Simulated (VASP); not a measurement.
# K4As (P4/mmm) in VASP: a series of runs, part 2 of 2

VASP 6.6.1. Earlier steps stand in the parts before.

## (5) Relaxation of cell and atoms, PBE (atoms taken out)

INCAR

```
ALGO     = Normal         # electronic algorithm
EDIFF    = 1E-7           # SCF threshold, eV
EDIFFG   = -0.04          # ionic threshold
ENCUT    = 500            # plane-wave cutoff, eV
GGA      = PE             # functional
GGA_COMPAT= F            
IBRION   = 2              # ionic algorithm
ISIF     = 3              # what is computed and relaxed
ISMEAR   = 0              # smearing method
LASPH    = T              # aspherical terms in the spheres
LCHARG   = F              # write CHGCAR
LREAL    = F              # projectors in reciprocal space
LWAVE    = F              # write WAVECAR
NELM     = 120            # most SCF steps
NELMIN   = 4            
NSW      = 90             # ionic steps
PREC     = Accurate       # precision mode
SIGMA    = 0.1            # smearing width, eV
```

KPOINTS

```
k-points
0
Gamma
  4 4 2
```

POSCAR

```
K4As
1.0
    5.6632202900      0.0000000000      0.0000000000
    0.0000000000      5.6632202900      0.0000000000
    0.0000000000      0.0000000000      8.0090029300
K As
4 1
Direct
    0.5000000000      0.0000000000      0.2500000000
    0.0000000000      0.5000000000      0.7500000000
    0.5000000000      0.0000000000      0.7500000000
    0.0000000000      0.5000000000      0.2500000000
    0.0000000000      0.0000000000      0.0000000000
```

Potentials or basis: VASP PAW PBE potentials, release 64 (K_sv, As).

The run is started by

```console
$ cat potpaw_PBE.64/K_sv/POTCAR potpaw_PBE.64/As/POTCAR > POTCAR
$ mpirun -np 1 vasp_std > vasp.out
```

OUTCAR:

```text
EDIFF = 1E-7
   EDIFFG = -0.04
   ENCUT = 500
   GGA = PE
   IBRION = 2
   ISIF = 3
   ISMEAR = 0
   LASPH = T
   LREAL = F
   NELM = 120
   NELMIN = 4
   NSW = 90
   PREC = Accurate

 ion  position               nearest neighbor table
   1  0.500  0.000  0.250-
   2  0.000  0.500  0.750-
   3  0.500  0.000  0.750-
   4  0.000  0.500  0.250-
   5  0.000  0.000  0.000-

  LATTYP: Found a simple tetragonal cell.
 ALAT       =     5.6632202900
 C/A-ratio  =     1.4142135605

  Lattice vectors:

 A1 = (   5.6632202900,   0.0000000000,   0.0000000000)
 A2 = (   0.0000000000,   5.6632202900,   0.0000000000)
[... 176 lines left out ...]
  Direction    XX          YY          ZZ          XY          YZ          ZX
  --------------------------------------------------------------------------------------
  -------------------------------------------------------------------------------------
  Total        0.1001375      0.1001375     -0.9943976      0.0000000      0.0000000      0.0000000
  in kB        0.6246002      0.6246002     -6.2024789      0.0000000      0.0000000      0.0000000
  external PRESSURE =      -1.6510928 kB  Pullay stress =       0.0000000 kB
[... 260 lines left out ...]
--------------------------------------- Ionic step        8  -------------------------------------------

 number of electron      41.0000010 magnetization

 Free energy of the ion-electron system (eV)
  ---------------------------------------------------
  ext. energy  EPLUGINS =         0.00000000
  ---------------------------------------------------
  free energy    TOTEN  =        -9.89997275 eV

  energy without entropy =       -9.88351752  energy(sigma->0) =       -9.89174514

 E-fermi :   0.1890     XC(G=0):  -6.1590

 val. band max:        0.1519737279   @ k =   0.2500   0.0000   0.5000
 cond. band min:       0.2597507134   @ k =   0.2500   0.2500   0.5000
 fundamental gap:      0.1077769856
 Fermi energy:         0.1889701000

 k-point     1 :       0.0000    0.0000    0.0000
  band No.  band energies     occupation
      1     -31.3489      2.00000
      2     -31.3327      2.00000
      3     -31.3306      2.00000
      4     -31.3150      2.00000
      5     -14.9782      2.00000
      6     -14.9430      2.00000
[... 345 lines left out ...]
  FREE ENERGIE OF THE ION-ELECTRON SYSTEM (eV)
  ---------------------------------------------------
  free  energy   TOTEN  =        -9.8999727527 eV

  energy  without entropy=       -9.8835175206  energy(sigma->0) =       -9.89174514

 reached required accuracy - stopping structural energy minimisation
```

OSZICAR:

```text
N       E                     dE             d eps       ncg     rms          rms(c)
DAV:   1     0.294958920109E+03    0.29496E+03   -0.17584E+04   576   0.136E+03
DAV:   2     0.148561669769E+02   -0.28010E+03   -0.27867E+03   632   0.374E+02
DAV:   3    -0.113624203661E+02   -0.26219E+02   -0.25853E+02   880   0.913E+01
[... 100 lines left out ...]
DAV:   6    -0.989996623129E+01    0.26367E-05   -0.16096E-04   832   0.616E-02    0.237E-02
DAV:   7    -0.989997282402E+01   -0.65927E-05   -0.14394E-05   696   0.208E-02    0.416E-03
DAV:   8    -0.989997306153E+01   -0.23751E-06   -0.10363E-06   688   0.588E-03    0.151E-03
DAV:   9    -0.989997279648E+01    0.26505E-06   -0.17991E-07   464   0.292E-03    0.429E-04
DAV:  10    -0.989997275271E+01    0.43771E-07   -0.27869E-08   352   0.118E-03
   8 F= -.98999728E+01 E0= -.98917451E+01  d E =-.180540E-01
```

Wall time 6.2 min (1 thread of Oxide Virtual Turin-like, shared host); peak memory 0.31 GiB.

What came out:

* Free energy: -9.9000 eV
* Relaxed volume: 54.54 Å³/atom
* Relaxed cell: a = 5.742 Å, b = 5.742 Å, c = 8.273 Å, α = 90.00°, β = 90.00°, γ = 90.00°
* Space group after relaxing (to 0.1 Å): P4/mmm (No. 123)
* Energy gained by relaxing: 35.5 meV/atom
* Ionic steps: 8
* Pressure after relaxing: 0.0 GPa
* Largest force after relaxing: 0.014 eV/Å
* Band gap on the k mesh: zero (an odd number of electrons rules out a gap without spin polarisation)

Forces in eV/Å, atoms in the order of the input:
```
K    0.000  0.000 -0.014
K    0.000  0.000  0.014
K    0.000  0.000  0.014
K    0.000  0.000 -0.014
As   0.000  0.000  0.000
```

Step by step:
```csv
step,energy change (eV),largest force (eV/Å),pressure (GPa),volume (Å³)
1,0.0000,0.3981,-0.17,256.87
2,-0.0359,0.3446,-0.06,254.89
3,-0.0892,0.1635,0.30,248.92
4,-0.0898,0.1346,0.36,248.05
5,-0.1159,0.1066,0.23,253.42
6,-0.1566,0.0399,-0.08,269.95
7,-0.1594,0.0221,-0.16,275.26
8,-0.1774,0.0139,-0.01,272.72
```

Final structure:
```
K As
1.0
     5.74150    0.00000    0.00000
     0.00000    5.74150    0.00000
     0.00000    0.00000    8.27295
K As
4 1
Direct
  0.50000 0.00000 0.22047
  0.00000 0.50000 0.77953
  0.50000 0.00000 0.77953
  0.00000 0.50000 0.22047
  0.00000 0.00000 0.00000
```

Caveat: the k points lie up to 0.38 Å⁻¹ apart in the final cell, too coarse for converged energies and pressures of a metal; the cell differs from its parent crystal (atoms taken out).

## (6) Overview

| task | cell | k mesh | gap on the mesh (eV) | pressure (GPa) | relaxed volume (Å³/atom) | largest force (eV/Å) |
| --- | --- | --- | --- | --- | --- | --- |
| relaxation of shape and atoms at fixed volume | relaxed from a = 5.815, b = 5.815, c = 8.598 Å, 5 atoms, atomic positions A | 8 × 8 × 6 | none | -0.3 | 58.16 | - |
| single point | a = 5.663, b = 5.663, c = 8.009 Å, 5 atoms, atomic positions B | 4 × 4 × 2 | none | -0.2 | - | 0.40 |
| single point | a = 5.724, b = 5.724, c = 8.389 Å, 5 atoms, atomic positions C | 4 × 4 × 2 | none | 0.0 | - | - |
| relaxation of cell and atoms | relaxed from a = 5.663, b = 5.663, c = 8.009 Å, 5 atoms, atomic positions B | 4 × 4 × 2 | none | 0.0 | 54.54 | 0.01 |

Alike in all rows: level PBE; potentials or basis VASP PAW PBE potentials, release 64 (K_sv, As); no spin polarisation; cutoff (eV) 500; smearing gaussian 0.1 eV.

Caveats: some runs use coarse meshes.

Total energies depend on the potentials used, so only differences within one code and one set of settings carry meaning.

The gap in the log of VASP goes by the Fermi energy; the results here count the filled bands.